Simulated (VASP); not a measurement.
A run of VASP 6.6.1 is set up as follows.

File INCAR:

```
SYSTEM = Hf2CO2
ALGO     = Normal         ! electronic algorithm
DIPOL    = 0.5 0.5 0.617
EDIFF    = 1E-6           ! SCF threshold, eV
ENCUT    = 520            ! plane-wave cutoff, eV
GGA      = PS             ! functional
GGA_COMPAT= .FALSE.      
IDIPOL   = 3            
ISIF     = 2              ! what is computed and relaxed
ISMEAR   = 0              ! smearing method
LASPH    = .TRUE.         ! aspherical terms in the spheres
LCHARG   = .FALSE.        ! write CHGCAR
LDIPOL   = .TRUE.       
LREAL    = .FALSE.        ! projectors in reciprocal space
LWAVE    = .FALSE.        ! write WAVECAR
NBANDS   = 26             ! bands
NELM     = 120            ! most SCF steps
NELMDL   = -8           
PREC     = Accurate       ! precision mode
SIGMA    = 0.04           ! smearing width, eV
```

Contents of KPOINTS:

```
k-points
0
G
  12 12 1
  0 0 0
```

The input POSCAR:

```
Hf2CO2
1.0
    3.2124732425      0.0000000000      0.0000000000
   -1.6062366212      2.7820834370      0.0000000000
    0.0000000000      0.0000000000     25.9000000000
O Hf C
2 2 1
Direct
    0.0000000000      0.0000000000      0.5275161157
    0.3333333333      0.6666666667      0.7068473144
    0.3333333333      0.6666666667      0.5638438955
    0.0000000000      0.0000000000      0.6704156327
    0.6666666667      0.3333333333      0.6171348198
```

Potentials or basis: VASP PAW PBE potentials, release 64 (O, Hf_pv, C).

Run with:

```sh
$ cat potpaw_PBE.64/O/POTCAR potpaw_PBE.64/Hf_pv/POTCAR potpaw_PBE.64/C/POTCAR > POTCAR
$ mpirun -np 1 vasp_std > vasp.out
```

**Question.** Predict the largest force.

**Answer.** 0.182 eV/Å.

**Question.** What does it give for the band gap on the k mesh?

**Answer.** 0.85 eV (least direct gap 1.97 eV).

Forces in eV/Å, atoms in the order of the input:
```
O    0.000  0.000  0.141
O    0.000  0.000 -0.182
Hf   0.000  0.000  0.112
Hf   0.000  0.000 -0.072
C    0.000  0.000  0.000
```

Caveat: the PAW data sets were made with another functional, which shifts forces and pressure a little; spin-orbit coupling is left out, which moves the levels of the heavy elements.

The PBEsol single point behind this (5 atoms in its input) needed 7 min on one MPI rank of Intel Xeon 8259CL. The host was shared with other jobs.
